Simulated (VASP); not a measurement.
Write the native input for VASP 6.6.1 that does the following.

| Quantity | Value |
| --- | --- |
| Task | single point |
| Functional | PBEsol |
| Potentials or basis | VASP PAW PBE potentials, release 64 (Os, Si, La) |
| Cutoff | 520 eV |
| k mesh | 2 × 2 × 3 |
| Occupations | fermi-dirac, width 0.05 eV |
| Spin | no spin polarisation |
| Dipole correction | no |
| Further INCAR settings | LREAL = Auto; ALGO = Normal; EDIFF = 1e-06; NBANDS = 80 |

The structure of La3Si8Os8 (a cell with a defect) lies in POSCAR:

```
La3Si8Os8
1.0
    0.0000000000      8.3997880000      0.0000000000
    8.3997880000      0.0000000000      0.0000000000
    2.0999470000      2.0999470000     -5.0309210000
Os Si La
8 8 3
Direct
    0.3682681625      0.1247338019      0.5115417237
    0.1322349914      0.3777097581      0.4870813913
    0.3681301095      0.6224753382      0.5087352793
    0.1340672744      0.8784004647      0.4834961630
    0.8833664756      0.1285371870      0.4932538197
    0.6122562365      0.3672821967      0.5358684821
    0.8839241225      0.6346767605      0.4709479636
    0.6205838576      0.8711185140      0.5125653931
    0.1897983339      0.1828226817      0.2592280817
    0.3036108089      0.3111655234      0.7515325723
    0.1922835607      0.6903835128      0.2479333307
    0.3095592915      0.8175959229      0.7387327291
    0.6726539686      0.1866401549      0.3067583450
    0.8320017660      0.3375617872      0.7084967146
    0.6706741260      0.6625634451      0.2942491047
    0.8349836108      0.8167861277      0.6970045843
   -0.0047065225      0.5011073147      0.0001003792
    0.6179411447      0.0023204886      0.0025392965
    0.5008082954      0.5012519971      0.0004440539
```

These files were run (other wordings do the same):

INCAR

```
ALGO = Normal
EDIFF = 1E-6
ENCUT = 520
GGA = PS
ISIF = 2
ISMEAR = -1
LASPH = True
LCHARG = True
LELF = True
LREAL = Auto
LVHAR = True
LWAVE = False
NBANDS = 80
NELM = 60
PREC = Accurate
SIGMA = 0.05
```

KPOINTS

```
k-points
0
Gamma
  2 2 3
```

Potentials or basis: VASP PAW PBE potentials, release 64 (Os, Si, La).

Command:

```bash
$ cat potpaw_PBE.64/Os/POTCAR potpaw_PBE.64/Si/POTCAR potpaw_PBE.64/La/POTCAR > POTCAR
$ mpirun -np 1 vasp_std > vasp.out
```

It gave:

```yaml
Pressure: -0.9 GPa
Largest_force: 2.776 eV/Å
Band_gap_on_the_k_mesh: zero (an odd number of electrons rules out a gap without spin polarisation)
```

Caveat: the k points lie up to 0.42 Å⁻¹ apart, too coarse for converged energies and pressures of a metal; the PAW data sets were made with another functional, which shifts forces and pressure a little; spin-orbit coupling is left out, which moves the levels of the heavy elements; an odd number of electrons without spin polarisation forces a metal; a magnetic or distorted state may lie lower.

It took 8.2 min on 1 thread of Intel Xeon 8481C, with other jobs on the host, peak memory 0.56 GiB.
